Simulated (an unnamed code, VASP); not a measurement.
# One calculation of WS2, two programs

The input POSCAR:

```
WS2
1.0
    3.1800000000      0.0000000000      0.0000000000
   -1.5900000000      2.7539607840      0.0000000000
    0.0000000000      0.0000000000     12.5000000000
W S
2 4
Direct
    0.6666666667      0.3333333333      0.7500000000
    0.3333333333      0.6666666667      0.2500000000
    0.6666666667      0.3333333333      0.3750000000
    0.3333333333      0.6666666667      0.8750000000
    0.6666666667      0.3333333333      0.1250000000
    0.3333333333      0.6666666667      0.6250000000
```

File INCAR.step1:

```
SYSTEM = WS2
PREC = Accurate
ENCUT = 520
EDIFF = 1E-5
ISMEAR = -1
SIGMA = 0.05
LREAL = .False.
LASPH = .True.
NELM = 100
ALGO = Normal
ISIF = 2
LWAVE = .True.
LCHARG = .False.
NBANDS = 35
GGA = PE
KPAR = 4
```

Contents of INCAR.step2:

```
SYSTEM = WS2
PREC = Accurate
ENCUT = 520
EDIFF = 1E-6
ISMEAR = -1
SIGMA = 0.05
LREAL = .False.
LASPH = .True.
NELM = 100
ALGO = Normal
ISIF = 2
LWAVE = .False.
LCHARG = .False.
GGA = PE
LHFCALC = .True.
HFSCREEN = 0.2079
PRECFOCK = Fast
NBANDS = 35
ISTART = 1
KPAR = 4
```

KPOINTS

```
regular mesh
0
Gamma
  6 6 2
  0 0 0
```

Contents of input:

```
crystal:
  lattice:
    - [3.18, 0.0, 0.0]
    - [-1.59, 2.753960784, 0.0]
    - [0.0, 0.0, 12.5]
  atoms:
    - { symbol: W, position: [0.6666666667, 0.3333333333, 0.75] }
    - { symbol: W, position: [0.3333333333, 0.6666666667, 0.25] }
    - { symbol: S, position: [0.6666666667, 0.3333333333, 0.375] }
    - { symbol: S, position: [0.3333333333, 0.6666666667, 0.875] }
    - { symbol: S, position: [0.6666666667, 0.3333333333, 0.125] }
    - { symbol: S, position: [0.3333333333, 0.6666666667, 0.625] }
hamiltonian:
  xc: hse06
  pseudopotentials: { kind: paw }
kpoints:
  mp_grid: { grid: [6, 6, 2] }
  band_path:
    path:
      - [[0.0, 0.0, 0.0], [0.5, 0.0, 0.0], [0.3333333333, 0.3333333333, 0.0], [0.0, 0.0, 0.0], [0.0, 0.0, 0.5], [0.5, 0.0, 0.5], [0.3333333333, 0.3333333333, 0.5], [0.0, 0.0, 0.5]]
      - [[0.5, 0.0, 0.5], [0.5, 0.0, 0.0]]
      - [[0.3333333333, 0.3333333333, 0.0], [0.3333333333, 0.3333333333, 0.5]]
    npoints: 4
scf:
  occupations: { method: fermi_dirac, width: 0.05 }
  n_extra_bands: 15
output:
  forces: true
  stress: true
  eigenvalues: true
  fatbands: false
```

Alike in both runs: functional HSE06; k mesh 6 × 6 × 2; occupations fermi-dirac, width 0.05 eV; no spin polarisation.

|  | VASP | unnamed code |
| --- | --- | --- |
| version | VASP 6.6.1 | unnamed code |
| potentials or method | VASP PAW PBE potentials, release 64 (W_sv, S) | unnamed-code PAW |
| plane-wave cutoff (eV) | 520 | 420 |
| valence electrons in the cell | 52 | 52 |
| task | single point | band structure |

```csv
,VASP,unnamed code,unnamed code less VASP
gap on the k mesh at the Fermi level (eV),1.59,1.58,-0.015
least direct gap on the mesh (eV),2.22,2.22,+0.003
pressure (GPa),-2.7,-2.2,+0.50
"traceless stress, the component that is largest in VASP (GPa)",1.08,1.18,+0.108
rms of the force components (eV/Å),0.192,0.165,-0.0263
```

Atom by atom the forces differ by 0.026 eV/Å (rms over components).

Neither program's run includes spin-orbit coupling.

How long it took:

|  | VASP | unnamed code |
| --- | --- | --- |
| wall time | not given | 74 s |
| run on | 4 cores (one MPI rank each) | 2 threads |
| processor | Intel Xeon Platinum 8175M (Skylake/Cascade Lake) | AMD EPYC 7R13 (Zen 3) |
| GPUs | none | 1 NVIDIA H100 GPU |
| launch command | `mpirun -np 4 vasp_std > vasp.out` | not recorded |

Each run was timed once on a shared host, so it is rough. A run may also have computed things that aren't shown. The unnamed code was a development build. These times show the scale of the cost.
